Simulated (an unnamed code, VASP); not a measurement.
## BeCr3: VASP beside the unnamed code

```
Be Cr
1.0
     3.48699    0.00000    0.00000
     0.00000    3.48699    0.00000
     0.00000    0.00000    3.48699
Be Cr
1 3
Direct
  0.00000 0.00000 0.00000
  0.00000 0.50000 0.50000
  0.50000 0.00000 0.50000
  0.50000 0.50000 0.00000
```

Alike in both runs: functional r2SCAN; k mesh 14 × 14 × 14; occupations gaussian, width 0.1 eV; no spin polarisation.

The unnamed code relaxed the structure, and its values are those at the end. VASP's run is a single point on that final structure, the one shown.

```csv
,VASP,unnamed code
version,VASP 6.6.1,unnamed code
potentials or method,"VASP PAW PBE potentials, release 64 (Be, Cr_pv)","scalar-relativistic, plane waves, PAW"
plane-wave cutoff (eV),520,500
valence electrons in the cell,38,44
```

|  | VASP | unnamed code | unnamed code less VASP |
| --- | --- | --- | --- |
| gap on the k mesh at the Fermi level (eV) | none | none | - |
| pressure (GPa) | 0.5 | 0.0 | -0.51 |

VASP's potentials were made for PBE, not for r2SCAN. A gap of «none» marks a metal or a gap that the smearing closes. VASP's potentials hold 38 valence electrons a cell and the unnamed code's 44, so a difference there can come from the potentials and not from the codes.

Cost of the runs:

- unnamed code: 69 s of wall time on 1 thread of an Arm Neoverse V1, started by `dft run input.yaml --threads 1 --pin off --max-ram 2560MiB --backend cpu --events-out ev --progress --plain --runs-dir out`.

Each run was timed once on a shared host, so it is rough. The unnamed code's time covers its whole relaxation, of 3 steps. The unnamed code was a development build. These times show the scale of the cost.
